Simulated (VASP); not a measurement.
Write the native input for VASP 6.6.1 that does the following.

| Quantity | Value |
| --- | --- |
| Task | single point |
| Functional | PBE |
| Potentials or basis | VASP PAW PBE potentials, release 64 (B, N) |
| Cutoff | 600 eV |
| k mesh | 8 × 8 × 3 |
| Occupations | gaussian, width 0.2 eV |
| Spin | no spin polarisation |
| Dipole correction | no |
| Further INCAR settings | ALGO = Normal; EDIFF = 1e-06; NBANDS = 15 |

The structure of B3N lies in POSCAR:

```
B3N
1.0
    2.2576687325      0.0000000000      0.0000000000
    0.0000000000      2.2576687325      0.0000000000
    0.0000000000      0.0000000000      4.9542127102
B N
3 1
Direct
    0.5000000000      0.5000000000      0.8029487464
    0.0000000000      0.0000000000      0.5000000000
    0.5000000000      0.5000000000      0.1970512536
    0.0000000000      0.0000000000      0.0000000000
```

The cell was generated, and may not be a known phase.

One way to write it, as run:

INCAR

```
PREC     = Accurate       # precision mode
ENCUT    = 600            # plane-wave cutoff, eV
EDIFF    = 1E-6           # SCF threshold, eV
ISMEAR   = 0              # smearing method
SIGMA    = 0.2            # smearing width, eV
LREAL    = False          # projectors in reciprocal space
LASPH    = True           # aspherical terms in the spheres
NELM     = 120            # most SCF steps
ALGO     = Normal         # electronic algorithm
ISIF     = 2              # what is computed and relaxed
LWAVE    = False          # write WAVECAR
LCHARG   = True           # write CHGCAR
GGA      = PE             # functional
LELF     = True           # ELF
LVHAR    = True         
NBANDS   = 15             # bands
GGA_COMPAT= False
```

KPOINTS

```
Automatic mesh
0
Gamma
  8 8 3
```

Potentials or basis: VASP PAW PBE potentials, release 64 (B, N).

The run is started by

```bash
$ cat potpaw_PBE.64/B/POTCAR potpaw_PBE.64/N/POTCAR > POTCAR
$ mpirun -np 1 vasp_std > vasp.out
```

Results of the run:

```json
{
 "Pressure": "-0.7 GPa",
 "Largest force": "0.004 eV/Å",
 "Band gap on the k mesh": "zero (bands 7 and 8 overlap by 6.30 eV)"
}
```

Caveat: the k points lie up to 0.42 Å⁻¹ apart, too coarse for converged energies and pressures of a metal.

Wall time 7.3 s on 1 thread of Intel Xeon 8481C, with other jobs on the host, peak memory 0.13 GiB.
